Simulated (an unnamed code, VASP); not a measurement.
**One calculation of KTaO3, two programs**

File POSCAR:

```
KTaO3
1.0
    3.9103284809      0.0000000000      0.0000000000
    0.0000000000      3.9103284809      0.0000000000
    0.0000000000      0.0000000000      4.0204236421
K Ta O
1 1 3
Direct
    0.0000000000      0.0000000000      0.0000000000
    0.5000000000      0.5000000000      0.5000000000
    0.5000000000      0.5000000000      0.0000000000
    0.5000000000      0.0000000000      0.5000000000
    0.0000000000      0.5000000000      0.5000000000
```

The input INCAR.step1:

```
SYSTEM = KTaO3
PREC = Accurate
ENCUT = 520
ISMEAR = 0
SIGMA = 0.01
LREAL = .False.
LASPH = .True.
NELM = 60
NBANDS = 27
GGA = PE
ALGO = Normal
EDIFF = 1E-4
LWAVE = .True.
LCHARG = .False.
```

File INCAR.step2:

```
SYSTEM = KTaO3
PREC = Accurate
ENCUT = 520
EDIFF = 1E-6
ISMEAR = 0
SIGMA = 0.01
LREAL = .False.
LASPH = .True.
NELM = 60
ALGO = Normal
ISIF = 2
LWAVE = .False.
LCHARG = .False.
METAGGA = R2SCAN
LMIXTAU = .True.
NBANDS = 27
ISTART = 1
```

Contents of KPOINTS:

```
regular mesh
0
Gamma
  6 6 6
  0 0 0
```

Input for the unnamed code:

```yaml
crystal:
  lattice:
    - [3.9103284809, 0.0, 0.0]
    - [0.0, 3.9103284809, 0.0]
    - [0.0, 0.0, 4.0204236421]
  atoms:
    - { symbol: K, position: [0.0, 0.0, 0.0] }
    - { symbol: Ta, position: [0.5, 0.5, 0.5] }
    - { symbol: O, position: [0.5, 0.5, 0.0] }
    - { symbol: O, position: [0.5, 0.0, 0.5] }
    - { symbol: O, position: [0.0, 0.5, 0.5] }
kpoints:
  mp_grid: { grid: [6, 6, 6] }
  band_path:
    path: [[0.0, 0.0, 0.0], [0.0, 0.5, 0.0], [0.5, 0.5, 0.0], [0.5, 0.5, 0.5]]
    npoints: 1
hamiltonian:
  xc: r2scan
scf:
  occupations: { method: fixed }
  n_extra_bands: 5
output:
  forces: true
  stress: true
  eigenvalues: true
```

Change from the starting cell: epitaxial_xy strain -2.0%.

Alike in both runs: task single point; functional r2SCAN; k mesh 6 × 6 × 6; no spin polarisation.

|  | VASP | unnamed code |
| --- | --- | --- |
| version | VASP 6.6.1 | unnamed code |
| potentials or method | VASP PAW PBE potentials, release 64 (K_sv, Ta_pv, O) | plane waves, PAW |
| plane-wave cutoff (eV) | 520 | 500 |
| occupations | gaussian, width 0.01 eV | fixed |
| valence electrons in the cell | 38 | 40 |

```csv
,VASP,unnamed code,unnamed code less VASP
gap on the k mesh at the Fermi level (eV),2.64,2.68,+0.033
pressure (GPa),8.8,7.7,-1.11
"traceless stress, the component that is largest in VASP (GPa)",-7.87,-7.73,+0.142
```

VASP's potentials were made for PBE, not for r2SCAN. VASP's potentials hold 38 valence electrons a cell and the unnamed code's 40, so a difference there can come from the potentials and not from the codes.

Spin-orbit coupling is off throughout.

Run times:

|  | unnamed code | VASP |
| --- | --- | --- |
| wall time | 4.4 s | not given |
| run on | 2 threads | 1 core |
| processor | AMD EPYC 7R13 (Zen 3) | Intel Xeon 6975P-C (Granite Rapids) |
| launch command | `dft run input.yaml --threads 2 --pin off --max-ram 29491MiB --backend cpu --events-out ev --progress --plain --runs-dir out` | `mpirun -np 1 vasp_std > vasp.out` |

Each time is that of a single run on a shared host, so it is rough. A time includes anything else that the run computed. The unnamed code was a development build.
